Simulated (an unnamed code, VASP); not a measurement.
Y2BiIr2: VASP beside the unnamed code

File INCAR:

```
SYSTEM = Y2BiIr2
ALGO     = Normal         ! electronic algorithm
EDIFF    = 1E-6           ! SCF threshold, eV
ENCUT    = 500            ! plane-wave cutoff, eV
GGA      = PS             ! functional
GGA_COMPAT= .False.      
ISIF     = 2              ! what is computed and relaxed
ISMEAR   = 1              ! smearing method
LASPH    = .True.         ! aspherical terms in the spheres
LCHARG   = .True.         ! write CHGCAR
LELF     = .True.         ! ELF
LREAL    = .False.        ! projectors in reciprocal space
LVHAR    = .True.       
LWAVE    = .False.        ! write WAVECAR
NBANDS   = 66             ! bands
NELM     = 120            ! most SCF steps
PREC     = Accurate       ! precision mode
SIGMA    = 0.0837         ! smearing width, eV
```

KPOINTS

```
k-points
0
Gamma
  3 3 5
  0 0 0
```

Contents of POSCAR:

```
Y2BiIr2
1.0
    7.7716860000      0.0000000000      0.0000000000
    0.0000000000      7.7716860000      0.0000000000
    0.0000000000      0.0000000000      3.6995530000
Y Ir Bi
4 4 2
Direct
    0.1734000000      0.6734000000      0.5000000000
    0.3266000000      0.1734000000      0.5000000000
    0.8266000000      0.3266000000      0.5000000000
    0.6734000000      0.8266000000      0.5000000000
    0.3749000000      0.8749000000      0.0000000000
    0.1251000000      0.3749000000      0.0000000000
    0.6251000000      0.1251000000      0.0000000000
    0.8749000000      0.6251000000      0.0000000000
    0.0000000000      0.0000000000      0.0000000000
    0.5000000000      0.5000000000      0.0000000000
```

Input for the unnamed code:

```yaml
crystal:
  lattice:
    - [7.771686, 0.0, 0.0]
    - [0.0, 7.771686, 0.0]
    - [0.0, 0.0, 3.699553]
  atoms:
    - { symbol: "Y", position: [0.1734, 0.6734, 0.5] }
    - { symbol: "Y", position: [0.3266, 0.1734, 0.5] }
    - { symbol: "Y", position: [0.8266, 0.3266, 0.5] }
    - { symbol: "Y", position: [0.6734, 0.8266, 0.5] }
    - { symbol: Ir, position: [0.3749, 0.8749, 0.0] }
    - { symbol: Ir, position: [0.1251, 0.3749, 0.0] }
    - { symbol: Ir, position: [0.6251, 0.1251, 0.0] }
    - { symbol: Ir, position: [0.8749, 0.6251, 0.0] }
    - { symbol: Bi, position: [0.0, 0.0, 0.0] }
    - { symbol: Bi, position: [0.5, 0.5, 0.0] }
  symmetry: { tolerance: 0.0003 }
kpoints:
  mp_grid: { grid: [3, 3, 5], shift: [0, 0, 0] }
magnetization:
  spin_polarized: false
scf:
  occupations: { method: cold, width: 0.0837 }
hamiltonian:
  pseudopotentials: { kind: paw }
  xc: pbesol
basis:
  ecutwfc: 420
output:
  forces: true
  stress: true
  eigenvalues: true
```

Alike in both runs: task single point; functional PBEsol; k mesh 3 × 3 × 5; no spin polarisation.

```csv
,VASP,unnamed code
version,VASP 6.6.1,unnamed code
potentials or method,"VASP PAW PBE potentials, release 64 (Y_sv, Ir, Bi_d)",PAW plane waves
plane-wave cutoff (eV),500,420
occupations,"methfessel-paxton of order 1, width 0.0837 eV","cold, width 0.0837 eV"
valence electrons in the cell,110,142
```

The unnamed code gave:

| Item | Value |
| --- | --- |
| gap on the k mesh at the Fermi level (eV) | none |
| pressure (GPa) | -5.1 |
| traceless stress, the component that is largest in VASP (GPa) | 1.17 |
| rms of the force components (eV/Å) | 0.132 |

Question: Which values does VASP return?

Answer: gap on the k mesh at the Fermi level (eV): none; pressure (GPa): -5.1; traceless stress, the component that is largest in VASP (GPa): 1.14; rms of the force components (eV/Å): 0.133.

VASP's potentials were made for PBE, not for PBEsol. Atom by atom the forces differ by 0.006 eV/Å (rms over components). A gap of «none» marks a metal or a gap that the smearing closes. VASP's potentials hold 110 valence electrons a cell and the unnamed code's 142, so a difference there can come from the potentials and not from the codes.

Neither program's run includes spin-orbit coupling.
